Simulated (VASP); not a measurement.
Write the native input for VASP 6.6.1 that does the following.

- Task: relaxation of cell and atoms
- Functional: LDA
- Potentials or basis: VASP PAW LDA potentials, release 64 (Si, O)
- Cutoff: 600 eV
- k mesh: 6 × 4 × 4
- Occupations: gaussian, width 0.1 eV
- Spin: no spin polarisation
- Dipole correction: no
- Further INCAR settings: ALGO = Normal; EDIFF = 1e-07; IBRION = 2; EDIFFG = -0.05; NSW = 100; ISIF = 3

The structure of SiO2 lies in POSCAR:

```
SiO2
1.0
    4.1141230000      0.0000000000      0.0000000000
    0.0000000000      5.0812480000      0.0000000000
    0.0000000000      0.0000000000      4.5271630000
Si O
4 8
Direct
    0.5000000000      0.3476890000      0.7500000000
    0.0000000000      0.1523110000      0.2500000000
    0.5000000000      0.6523110000      0.2500000000
    0.0000000000      0.8476890000      0.7500000000
    0.2691010000      0.6175780000      0.5799690000
    0.7691010000      0.8824220000      0.4200310000
    0.2308990000      0.8824220000      0.0799690000
    0.7308990000      0.6175780000      0.9200310000
    0.2691010000      0.3824220000      0.0799690000
    0.7691010000      0.1175780000      0.9200310000
    0.2308990000      0.1175780000      0.5799690000
    0.7308990000      0.3824220000      0.4200310000
```

These files were run (other wordings do the same):

INCAR

```
SYSTEM = SiO2
  PREC = Accurate
  ENCUT = 600
  EDIFF = 1E-7
  ISMEAR = 0
  SIGMA = 0.1
  LREAL = .FALSE.
  LASPH = .TRUE.
  NELM = 120
  ALGO = Normal
  ISIF = 3
  LWAVE = .FALSE.
  LCHARG = .FALSE.
  IBRION = 2
  NSW = 100
  EDIFFG = -0.05
  GGA_COMPAT = .FALSE.
  NELMIN = 4
```

KPOINTS

```
Automatic mesh
0
G
  6 4 4
  0 0 0
```

Potentials or basis: VASP PAW LDA potentials, release 64 (Si, O).

Launch:

```console
$ cat potpaw_LDA.64/Si/POTCAR potpaw_LDA.64/O/POTCAR > POTCAR
$ mpirun -np 1 vasp_std > vasp.out
```

It gave:

The relaxed volume is 7.54 Å³/atom and the relaxed cell is a = 4.049 Å, b = 5.000 Å, c = 4.467 Å, α = 90.00°, β = 90.00°, γ = 90.00°. The space group after relaxing (to 0.1 Å) is Pbcn (No. 60) and the energy gained by relaxing is 15.8 meV/atom. The ionic steps are 7 and the pressure after relaxing is -0.1 GPa. The largest force after relaxing is 0.013 eV/Å and the band gap on the k mesh is 6.07 eV.

Wall time 13 min on 1 thread of Oxide Virtual Turin-like Processor (shared host), peak memory 0.22 GiB.
